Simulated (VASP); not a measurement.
Here is a VASP 6.6.1 calculation.

The input POSCAR:

```
Bi
1.0
    4.5390002997      0.0000000000      0.1021275067
   -2.2695001499      3.9308895673     -0.0510637534
    0.2661525000      0.0000000000     11.8290000000
Bi
2
Direct
    0.3333333333      0.6666666667      0.2500000000
    0.6666666667      0.3333333333      0.7500000000
```

Contents of INCAR.step1:

```
PREC = Accurate
ENCUT = 520
ISMEAR = 0
SIGMA = 0.15
LREAL = F
LASPH = T
NELM = 80
NBANDS = 22
GGA = PE
ALGO = Normal
EDIFF = 1E-4
LWAVE = T
LCHARG = F
```

The input INCAR.step2:

```
PREC = Accurate
ENCUT = 520
EDIFF = 1E-6
ISMEAR = 0
SIGMA = 0.15
LREAL = F
LASPH = T
NELM = 80
ALGO = Normal
ISIF = 2
LWAVE = F
LCHARG = F
METAGGA = R2SCAN
LMIXTAU = T
NBANDS = 22
ISTART = 1
```

File KPOINTS:

```
Automatic mesh
0
Gamma
  12 12 4
```

Potentials or basis: VASP PAW PBE potentials, release 64 (Bi_d).

Run with:

```sh
$ cat potpaw_PBE.64/Bi_d/POTCAR > POTCAR
$ cp INCAR.step1 INCAR
$ mpirun -np 1 vasp_std > vasp.out
$ cp INCAR.step2 INCAR
$ mpirun -np 1 vasp_std > vasp.out
```

Predict the band gap on the k mesh.

zero (bands 15 and 16 overlap by 2.26 eV).

What does it give for the pressure?

-3.5 GPa.

Stress tensor (GPa, compression positive):
```
-5.00  0.00 -0.09
 0.00 -5.00  0.00
-0.09  0.00 -0.47
```

Caveat: the cell differs from its parent crystal (strain +0.0450 x Voigt [0, 0, 0, 0, 1, 0]); the cell stands under tension; the PAW data sets were made with another functional, which shifts forces and pressure a little; spin-orbit coupling is left out, which moves the levels of the heavy elements.

Run time: the r2SCAN single point behind this (2 atoms in its input) took 51 min on one MPI rank of virtual AMD Turin. The host was shared, so the time is rough.
